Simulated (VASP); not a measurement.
# Mg2H4Rh: single point with PBEsol+U

Mg2H4Rh, a slab with vacuum:

```
H Rh Mg
1.0
    -4.67329    0.00000    0.00000
    -0.10763    5.28684    0.00000
     0.00000    0.00000  -20.72126
H Rh Mg
8 2 4
Direct
  0.50638 0.25405 0.57703
  0.98128 0.56363 0.42610
  0.48958 0.56243 0.42712
  0.01465 0.25288 0.57806
  0.25518 0.85928 0.60366
  0.74071 0.95718 0.40049
  0.74839 0.58004 0.53200
  0.24750 0.23646 0.47217
  0.25980 0.06924 0.54140
  0.73610 0.74726 0.46276
  0.25061 0.56527 0.53168
  0.74531 0.25123 0.47249
  0.76168 0.92904 0.58428
  0.23424 0.88745 0.41989
```

```yaml
Program: VASP 6.6.1
Task: single point
Functional: PBEsol
Potentials_or_basis: VASP PAW PBE potentials, release 64 (H, Rh_pv, Mg)
Cutoff: 520 eV
k_mesh: 4 × 4 × 1, shifted
Occupations: fermi-dirac, width 0.1 eV
Spin: collinear spin, ferromagnetic start
Starting_moments: "[0.0, 0.0, 0.0, 0.0, 0.0, 0.0, 0.0, 0.0, 1.0, 1.0, 0.0, 0.0, 0.0, 0.0] μB"
Hubbard_terms: Rh d U = 1.33 eV
Dipole_correction: yes
Further_INCAR_settings: ALGO = Normal; EDIFF = 1e-06; NBANDS = 40
```

```yaml
Largest_force: 0.049 eV/Å
Band_gap_on_the_k_mesh: zero (filled and empty bands overlap)
Net_moment: 0.00 μB per cell
Valence_electrons_inside_the_program's_atomic_spheres: H 0.53, 0.52, 0.54 (each value once); Rh 14.18; Mg 0.35, 0.36 (each value once)
```

Forces in eV/Å, atoms in the order of the input:
```
H    0.039 -0.025  0.001
H    0.042  0.025 -0.005
H   -0.038  0.025 -0.001
H   -0.042 -0.025  0.005
H   -0.001  0.010  0.004
H    0.001 -0.010 -0.005
H    0.000  0.018  0.022
H    0.000 -0.017 -0.021
Rh  -0.004  0.028  0.034
Rh   0.003 -0.029 -0.034
Mg  -0.001 -0.013  0.002
Mg   0.001  0.013 -0.002
Mg   0.010  0.000 -0.010
Mg  -0.009  0.000  0.010
```

Levels at points of the mesh, in eV from the Fermi level:
Spin up:
```
           k point  band 19  band 20  band 21  band 22  band 23  band 24  band 25  band 26  band 27  band 28
(0.12, 0.12, 0.00)    -3.50    -3.32    -2.77    -2.50     0.01     0.39     0.84     1.11     2.02     2.43
```
Spin down:
| k point | band 21 | band 22 | band 23 | band 24 | band 25 | band 26 |
| --- | --- | --- | --- | --- | --- | --- |
| (0.12, 0.12, 0.00) | -2.77 | -2.50 | 0.01 | 0.39 | 0.84 | 1.11 |

Eigenvalues of the final occupation matrices:
```
     site  spin  trace               eigenvalues
 site 9 d     1   3.72  0.63 0.69 0.79 0.80 0.82
 site 9 d     2   3.72  0.63 0.69 0.79 0.80 0.82
site 10 d     1   3.72  0.63 0.69 0.79 0.80 0.82
site 10 d     2   3.72  0.63 0.69 0.79 0.80 0.82
```

Run time: 7.9 min on 1 thread of Intel(R) Xeon(R) 6975P-C (Granite Rapids) (shared host), peak memory 0.81 GiB.

Caveat: the PAW data sets were made with another functional, which shifts forces and pressure a little; the U is typed as a test and isn't derived for this compound. The state reached can hang on the start; a lower one may exist.
